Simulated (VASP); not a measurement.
Set up this calculation in VASP 6.6.1, as the native input.

- Task: single point
- Functional: r2SCAN
- Potentials or basis: VASP PAW PBE potentials, release 64 (C)
- Cutoff: 520 eV
- k mesh: 10 × 10 × 2
- Occupations: gaussian, width 0.05 eV
- Spin: no spin polarisation
- Dipole correction: no
- Further INCAR settings: LREAL = Auto; ALGO = Normal; EDIFF = 1e-06; NBANDS = 46

The system is C.

```
C
1.0
    -2.50984    0.00000    0.00000
    -1.25492   -2.17358    0.00000
    -0.25098    0.00000   16.56065
C
16
Direct
  0.93285 0.00000 0.67147
  0.98285 0.00000 0.17147
  0.90785 0.00000 0.92147
  0.95785 0.00000 0.42147
  0.91715 0.00000 0.82853
  0.96715 0.00000 0.32853
  0.99215 0.00000 0.07853
  0.94215 0.00000 0.57853
  0.26306 0.33333 0.70275
  0.31306 0.33333 0.20275
  0.57139 0.66667 0.95275
  0.62139 0.66667 0.45275
  0.25361 0.33333 0.79725
  0.30361 0.33333 0.29725
  0.66194 0.66667 0.04725
  0.61194 0.66667 0.54725
```

This cell differs from its parent crystal: the part above a cut slid along it.

One way to write it, as run:

POSCAR

```
C
1.0
   -2.5098396889      0.0000000000      0.0000000000
   -1.2549198445     -2.1735849300      0.0000000000
   -0.2509839689      0.0000000000     16.5606492275
C
16
Direct
   -0.0671466738      0.0000000000      0.6714667384
   -0.0171466738      0.0000000000      0.1714667384
   -0.0921466738      1.0000000000      0.9214667384
   -0.0421466738      1.0000000000      0.4214667384
   -0.0828533262      0.0000000000      0.8285332616
   -0.0328533262      0.0000000000      0.3285332616
   -0.0078533262      1.0000000000      0.0785332616
   -0.0578533262      1.0000000000      0.5785332616
    0.2630585228      0.3333333333      0.7027481051
    0.3130585228      0.3333333333      0.2027481051
    0.5713918562      0.6666666667      0.9527481051
    0.6213918562      0.6666666667      0.4527481051
    0.2536081438      0.3333333333      0.7972518949
    0.3036081438      0.3333333333      0.2972518949
    0.6619414772      0.6666666667      0.0472518949
    0.6119414772      0.6666666667      0.5472518949
```

INCAR.step1

```
PREC = Accurate
ENCUT = 520
ISMEAR = 0
SIGMA = 0.05
LREAL = Auto
LASPH = True
NELM = 80
NBANDS = 46
GGA = PE
ALGO = Normal
EDIFF = 1E-4
LWAVE = True
LCHARG = False
```

INCAR.step2

```
PREC = Accurate
ENCUT = 520
EDIFF = 1E-6
ISMEAR = 0
SIGMA = 0.05
LREAL = Auto
LASPH = True
NELM = 80
ALGO = Normal
ISIF = 2
LWAVE = False
LCHARG = True
METAGGA = R2SCAN
LMIXTAU = True
LELF = True
LVHAR = True
NBANDS = 46
ISTART = 1
```

KPOINTS

```
Automatic mesh
0
Gamma
  10 10 2
```

Potentials or basis: VASP PAW PBE potentials, release 64 (C).

Launch:

```bash
$ cat potpaw_PBE.64/C/POTCAR > POTCAR
$ cp INCAR.step1 INCAR
$ mpirun -np 1 vasp_std > vasp.out
$ cp INCAR.step2 INCAR
$ mpirun -np 1 vasp_std > vasp.out
```

It gave:

```yaml
Pressure: 1.0 GPa
Largest_force: 1.789 eV/Å
Band_gap_on_the_k_mesh: 4.69 eV
```

Caveat: the cell differs from its parent crystal (the part above a cut slid along it); the PAW data sets were made with another functional, which shifts forces and pressure a little.

Wall time 20 min on 1 thread of Intel(R) Xeon(R) Platinum 8259CL CPU @ 2.50GHz (Skylake/Cascade Lake), with other jobs on the host, peak memory 0.32 GiB.
